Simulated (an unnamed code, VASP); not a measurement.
Two plane-wave programs on BAs

Contents of POSCAR:

```
BAs
1.0
    0.0000000000      2.3918698977      2.3918698977
    2.3918698977      0.0000000000      2.3918698977
    2.3918698977      2.3918698977      0.0000000000
B As
1 1
Direct
    0.0000000000      0.0000000000      0.0000000000
    0.2500000000      0.2500000000      0.2500000000
```

INCAR.step1

```
ALGO = Normal
EDIFF = 1E-5
ENCUT = 420
GGA = PE
GGA_COMPAT = False
ISIF = 2
ISMEAR = 0
LASPH = True
LREAL = False
LWAVE = True
NBANDS = 11
NELM = 120
PREC = Accurate
SIGMA = 0.01
```

INCAR.step2

```
AEXX = 1.0
AGGAC = 1.0
ALDAC = 1.0
ALGO = Normal
EDIFF = 1E-6
ENCUT = 420
GGA = PE
GGA_COMPAT = False
ISIF = 2
ISMEAR = 0
ISTART = 1
LASPH = True
LCHARG = True
LELF = True
LHFCALC = True
LREAL = False
LVHAR = True
LWAVE = False
NBANDS = 11
NELM = 120
PREC = Accurate
PRECFOCK = Normal
SIGMA = 0.01
```

Contents of KPOINTS:

```
k-points
0
Gamma
  4 4 4
```

Input for the unnamed code:

```yaml
crystal:
  lattice:
    - [0.0, 2.3918698977, 2.3918698977]
    - [2.3918698977, 0.0, 2.3918698977]
    - [2.3918698977, 2.3918698977, 0.0]
  atoms:
    - { symbol: B, position: [0.0, 0.0, 0.0] }
    - { symbol: As, position: [0.25, 0.25, 0.25] }
kpoints:
  mp_grid: { grid: [4, 4, 4] }
hamiltonian:
  xc: { exchange: pbe, correlation: pbe, exx: { coeff: 1.0 } }
scf:
  occupations: { method: fixed }
  n_extra_bands: 4
output:
  forces: true
  stress: true
  eigenvalues: true
```

Alike in both runs: task single point; functional PBE-based global hybrid with 100 % exact exchange with a share of 1.0 of exact exchange; k mesh 4 × 4 × 4; no spin polarisation.

|  | VASP | unnamed code |
| --- | --- | --- |
| version | VASP 6.6.1 | unnamed code |
| potentials or method | VASP PAW PBE potentials, release 64 (B, As) | plane waves |
| plane-wave cutoff (eV) | 420 | 420 |
| occupations | gaussian, width 0.01 eV | fixed |
| valence electrons in the cell | 8 | 18 |

```tsv
	VASP	unnamed code	unnamed code less VASP
gap on the k mesh at the Fermi level (eV)	7.65	7.34	-0.310
```

VASP's potentials were made for PBE, not for PBE-based global hybrid with 100 % exact exchange. VASP's potentials hold 8 valence electrons a cell and the unnamed code's 18, so a difference there can come from the potentials and not from the codes. The unnamed code's warnings: stress exchange threshold loose, stress scf threshold loose.

The k mesh is coarse, so the values compare programs but aren't converged.

How long it took:

|  | unnamed code | VASP |
| --- | --- | --- |
| wall time | 4 s | not given |
| run on | 4 threads | 1 core |
| processor | Arm Neoverse V1 | Intel Xeon 8481C |
| launch command | `dft run input.yaml --threads 4 --pin off --max-ram 3686MiB --backend cpu --events-out ev --progress --plain --runs-dir out` | `mpirun -np 1 vasp_std > vasp.out` |

Each run was timed once on a host shared with other jobs, which can slow it. A time includes anything else that the run computed. The unnamed code was a development build. These times show the scale of the cost.
